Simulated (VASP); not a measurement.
Set up this calculation in VASP 6.6.1, as the native input.

```
Task                   : single point
Functional             : PBE
Potentials or basis    : VASP PAW PBE potentials, release 64 (Ag, S, Tl_d)
Cutoff                 : 520 eV
k mesh                 : 6 × 6 × 4
Occupations            : fermi-dirac, width 0.02 eV
Spin                   : no spin polarisation
Dipole correction      : no
Further INCAR settings : ALGO = Normal; EDIFF = 1e-06; NBANDS = 26
```

The structure of TlAgS2 lies in POSCAR:

```
TlAgS2
1.0
    4.2030287585      0.0000000000      0.0000000000
    0.0000000000      4.2030287585      0.0000000000
    0.0000000000      0.0000000000      5.9926912148
Ag S Tl
1 2 1
Direct
    0.0000000000      0.0000000000      0.0000000000
    0.0000000000      0.5000000000      0.2408631356
    0.5000000000      0.0000000000      0.7591368644
    0.5000000000      0.5000000000      0.5000000000
```

The input as run:

INCAR

```
PREC = Accurate ; ENCUT = 520
EDIFF = 1E-6 ; ISMEAR = -1
SIGMA = 0.02 ; LREAL = False
LASPH = True ; NELM = 100
ALGO = Normal ; ISIF = 2
LWAVE = False ; LCHARG = True
GGA = PE ; LELF = True
LVHAR = True ; NBANDS = 26
```

KPOINTS

```
Automatic mesh
0
Gamma
  6 6 4
```

Potentials or basis: VASP PAW PBE potentials, release 64 (Ag, S, Tl_d).

Launch:

```sh
$ cat potpaw_PBE.64/Ag/POTCAR potpaw_PBE.64/S/POTCAR potpaw_PBE.64/Tl_d/POTCAR > POTCAR
$ mpirun -np 1 vasp_std > vasp.out
```

Results of the run:

```yaml
Pressure: -0.1 GPa
Largest_force: 0.009 eV/Å
Band_gap_on_the_k_mesh: zero (filled and empty bands touch)
```

Caveat: spin-orbit coupling is left out, which moves the levels of the heavy elements.

Run time: 90 s on 1 thread of Intel Xeon 8259CL (shared host), peak memory 0.27 GiB.
